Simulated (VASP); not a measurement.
Here is a VASP 6.6.1 calculation.

Contents of INCAR:

```
PREC = Accurate
ENCUT = 600
EDIFF = 1E-6
ISMEAR = -1
SIGMA = 0.08
LREAL = False
LASPH = True
NELM = 100
ALGO = Normal
ISIF = 3
LWAVE = False
LCHARG = False
GGA = PE
IBRION = 2
NSW = 60
EDIFFG = -0.005
PSTRESS = 22.0
```

Contents of KPOINTS:

```
Automatic mesh
0
Gamma
  12 12 7
```

POSCAR

```
Ca
1.0
    3.7822809463      0.0000000000      0.0000000000
   -1.8911404731      3.2755513837      0.0000000000
    0.0000000000      0.0000000000      6.1272951329
Ca
2
Direct
    0.3333333333      0.6666666667      0.2500000000
    0.6666666667      0.3333333333      0.7500000000
```

Potentials or basis: VASP PAW PBE potentials, release 64 (Ca_sv).

The run is started by

```sh
$ cat potpaw_PBE.64/Ca_sv/POTCAR > POTCAR
$ mpirun -np 1 vasp_std > vasp.out
```

Estimate the space group after relaxing (to 0.1 Å).

P6_3/mmc (No. 194).

Estimate the relaxed volume.

38.18 Å³/atom.

The path:
```tsv
step	energy change (eV)	largest force (eV/Å)	pressure (GPa)	volume (Å³)
1	0.0000	0.0000	2.37	75.91
2	-0.0078	0.0000	2.22	76.35
3	-0.0147	0.0000	2.07	76.82
4	-0.0137	0.0000	2.08	76.75
5	-0.0097	0.0000	2.17	76.44
6	-0.0087	0.0000	2.20	76.37
```

Caveat: the cell is relaxed towards a set pressure, so the run minimises the enthalpy, not the energy.

Run time: the PBE cell relaxation behind this (2 atoms in its input) took 2.6 min of wall time on one MPI rank of Intel Xeon 6975P-C (Granite Rapids). The host was shared with other jobs, which can slow a run.
